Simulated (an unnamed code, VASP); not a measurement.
**BAs: VASP beside the unnamed code**

File INCAR:

```
  ALGO = Normal
  EDIFF = 1E-6
  ENCUT = 520
  GGA = PE
  ISIF = 2
  ISMEAR = -1
  LASPH = T
  LCHARG = F
  LREAL = F
  LWAVE = F
  NBANDS = 11
  NELM = 60
  PREC = Accurate
  SIGMA = 0.02
```

The input KPOINTS:

```
k-points
0
Gamma
  10 10 10
```

The input POSCAR:

```
BAs
1.0
    0.0389016854      2.3829319374      2.3829319374
    2.3829319374      0.0389016854      2.3829319374
    2.3829319374      2.3829319374      0.0389016854
B As
1 1
Direct
    0.0007143549      0.0007143549      0.0007143549
    0.2492856451      0.2492856451      0.2492856451
```

Input for the unnamed code:

```yaml
crystal:
  lattice:
    - [0.0389016854, 2.3829319374, 2.3829319374]
    - [2.3829319374, 0.0389016854, 2.3829319374]
    - [2.3829319374, 2.3829319374, 0.0389016854]
  atoms:
    - { symbol: B, position: [0.0007143549, 0.0007143549, 0.0007143549] }
    - { symbol: As, position: [0.2492856451, 0.2492856451, 0.2492856451] }
kpoints:
  mp_grid: { grid: [10, 10, 10] }
  band_path:
    path:
      - [0.0, 0.0, 0.0]
      - [-0.5, -0.5, 0.0]
      - [-0.375, -0.375, 0.25]
      - [-0.375, 0.0, 0.375]
      - [0.0, 0.0, 0.5]
      - [-0.5, -0.25, 0.25]
      - [-0.001302, 0.40625, 0.40625]
    npoints: 1
hamiltonian:
  xc: pbe
scf:
  occupations: { method: fermi_dirac, width: 0.02 }
  n_extra_bands: 4
output:
  forces: true
  stress: true
  eigenvalues: true
```

Change from the starting cell: epitaxial_111 strain -2.0%.

Alike in both runs: task single point; functional PBE; k mesh 10 × 10 × 10; occupations fermi-dirac, width 0.02 eV; no spin polarisation.

|  | VASP | unnamed code |
| --- | --- | --- |
| version | VASP 6.6.1 | unnamed code |
| potentials or method | VASP PAW PBE potentials, release 64 (B, As) | plane waves, PAW |
| plane-wave cutoff (eV) | 520 | 420 |
| valence electrons in the cell | 8 | 18 |

```csv
,VASP,unnamed code,unnamed code less VASP
gap on the k mesh at the Fermi level (eV),1.05,1.06,+0.010
pressure (GPa),8.4,7.7,-0.77
"traceless stress, the component that is largest in VASP (GPa)",-2.69,-2.68,+0.019
rms of the force components (eV/Å),0.018,0.014,-0.0042
```

Atom by atom the forces differ by 0.004 eV/Å (rms over components). The functional is the same, so the differences come from potentials, cutoffs and numerics. VASP's potentials hold 8 valence electrons a cell and the unnamed code's 18, so a difference there can come from the potentials and not from the codes.

Run times:

|  | VASP | unnamed code |
| --- | --- | --- |
| wall time | not given | 1.9 s |
| run on | 1 core | 2 threads |
| processor | Intel Xeon 8259CL | AMD EPYC 7R13 (Zen 3) |
| launch command | `mpirun -np 1 vasp_std > vasp.out` | `dft run input.yaml --threads 2 --pin off --max-ram 29491MiB --backend cpu --events-out ev --progress --plain --runs-dir out` |

Each run was timed once on a host shared with other jobs, which can slow it. A time includes anything else that the run computed. The unnamed code was a development build. These times show the scale of the cost.
